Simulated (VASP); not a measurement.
Input of a VASP 6.6.1 run:

Contents of INCAR:

```
PREC = Accurate ; ENCUT = 520
EDIFF = 1E-6 ; ISMEAR = 0
SIGMA = 0.01 ; LREAL = F
LASPH = T ; NELM = 120
ALGO = Normal ; ISIF = 2
LWAVE = F ; LCHARG = T
LDIPOL = T ; IDIPOL = 3
DIPOL = 0.5 0.5 0.545 ; LELF = T
LVHAR = T ; LVACPOTAV = T
NBANDS = 17 ; GGA_COMPAT = F
NELMDL = -8
```

The input KPOINTS:

```
Automatic mesh
0
Gamma
  1 1 1
```

Contents of POSCAR:

```
H3C2N
1.0
   12.0000000000      0.0000000000      0.0000000000
    0.0000000000     12.5000000000      0.0000000000
    0.0000000000      0.0000000000     14.0000000000
N C H
1 2 3
Direct
    0.4785416335      0.5000000000      0.3930930991
    0.4785416697      0.5000000000      0.4760344744
    0.4785412810      0.5000000000      0.5798588529
    0.5643344801      0.5000000000      0.6070040962
    0.4356461960      0.5713277407      0.6070047386
    0.4356461960      0.4286722593      0.6070047386
```

Potentials or basis: VASP PAW LDA potentials, release 64 (N, C, H).

Launch:

```bash
$ cat potpaw_LDA.64/N/POTCAR potpaw_LDA.64/C/POTCAR potpaw_LDA.64/H/POTCAR > POTCAR
$ mpirun -np 1 vasp_gam > vasp.out
```

Q: Estimate the gap between the frontier levels.

A: 7.27 eV.

Q: Estimate the largest force.

A: 0.643 eV/Å.

Forces in eV/Å, atoms in the order of the input:
```
N    0.000  0.000  0.495
C    0.000  0.000  0.059
C    0.000  0.000 -0.643
H    0.105  0.000  0.030
H   -0.052  0.090  0.030
H   -0.052 -0.090  0.030
```

Cost: the LDA single point behind this (6 atoms in its input) took 4.3 min (wall time) on one MPI rank of Intel Xeon (Emerald Rapids). The host was shared with other jobs, which can slow a run.
